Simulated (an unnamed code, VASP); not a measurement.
# Two plane-wave programs on CoO

File INCAR:

```
ALGO = Normal
EDIFF = 1E-6
ENCUT = 700
GGA = PE
GGA_COMPAT = F
ISIF = 2
ISMEAR = 0
ISPIN = 2
LASPH = T
LCHARG = F
LDAU = T
LDAUJ = 0 0
LDAUL = 2 -1
LDAUPRINT = 1
LDAUTYPE = 2
LDAUU = 8 0
LMAXMIX = 4
LORBIT = 11
LREAL = F
LWAVE = F
MAGMOM = 3 3 0 0
NBANDS = 35
NELM = 200
PREC = Accurate
SIGMA = 0.05
```

File KPOINTS:

```
k-points
0
Gamma
  8 8 8
```

The input POSCAR:

```
CoO
1.0
   -1.5080004400      1.5080004400      2.1072503600
    1.5080004400     -1.5080004400      2.1072503600
    3.0160008800      3.0160008800     -4.2145007200
Co O
2 2
Direct
    0.0000000000      0.0000000000      0.0000000000
    0.0000000000      0.0000000000      0.5000000000
    0.5000000000      0.5000000000      0.0000000000
    0.5000000000      0.5000000000      0.5000000000
```

Input for the unnamed code:

```yaml
crystal:
  lattice:
    - [-1.50800044, 1.50800044, 2.10725036]
    - [1.50800044, -1.50800044, 2.10725036]
    - [3.01600088, 3.01600088, -4.21450072]
  atoms:
    - { symbol: Co, position: [0.0, 0.0, 0.0], spin: 3.0 }
    - { symbol: O, position: [0.5, 0.5, 0.0] }
    - { symbol: Co, position: [0.0, 0.0, 0.5], spin: 3.0 }
    - { symbol: O, position: [0.5, 0.5, 0.5] }
basis:
  ecutwfc: 420
  ecutrho_ratio: 4
kpoints:
  mp_grid: { grid: [8, 8, 8] }
hamiltonian:
  xc: pbe
  hubbard:
    sites: [{ site: 0, l: d, u_eff: 8.0 }, { site: 2, l: d, u_eff: 8.0 }]
scf:
  occupations: { method: gaussian, width: 0.05 }
  lower_state_search: "off"
  max_iter: 150
output:
  forces: true
  stress: true
  eigenvalues: true
  populations: true
  hubbard: { sites: [{ site: 0, l: d }, { site: 2, l: d }] }
magnetization:
  spin_polarized: true
```

Alike in both runs: task single point; functional PBE; k mesh 8 × 8 × 8; occupations gaussian, width 0.05 eV; collinear spin; Hubbard terms Co d U = 8.0 eV.

```csv
,VASP,unnamed code
version,VASP 6.6.1,unnamed code
potentials or method,"VASP PAW PBE potentials, release 64 (Co_sv, O)","scalar-relativistic, plane waves, PAW"
plane-wave cutoff (eV),700,420
valence electrons in the cell,46,46
```

VASP gave:

* gap on the k mesh at the Fermi level (eV): 1.63
* least direct gap on the mesh (eV): 3.02
* pressure (GPa): 10.3
* net moment per atom (μB): 1.50
* size of the moment on the site where the two differ most (μB): 2.78

**Question.** Which values does the unnamed code return?

**Answer.** gap on the k mesh at the Fermi level (eV): 1.79; least direct gap on the mesh (eV): 3.23; pressure (GPa): 15.9; net moment per atom (μB): 1.50; size of the moment on the site where the two differ most (μB): 2.66.

Site moments also hang on the region over which each program counts them. The programs project onto different local orbitals, so the same U acts differently, and such runs can settle in different states.

How long it took:

|  | unnamed code | VASP |
| --- | --- | --- |
| wall time | 16 s | not given |
| run on | 2 threads | 1 core |
| processor | Arm Neoverse V2 | Intel Xeon 6975P-C (Granite Rapids) |
| launch command | `dft run input.yaml --threads 2 --pin off --max-ram 3072MiB --backend cpu --events-out ev --progress --plain --runs-dir out` | `mpirun -np 1 vasp_std > vasp.out` |

Each time is that of a single run on a host shared with other jobs, which can slow it. A time includes anything else that the run computed. The unnamed code was a development build. These times show the scale of the cost.
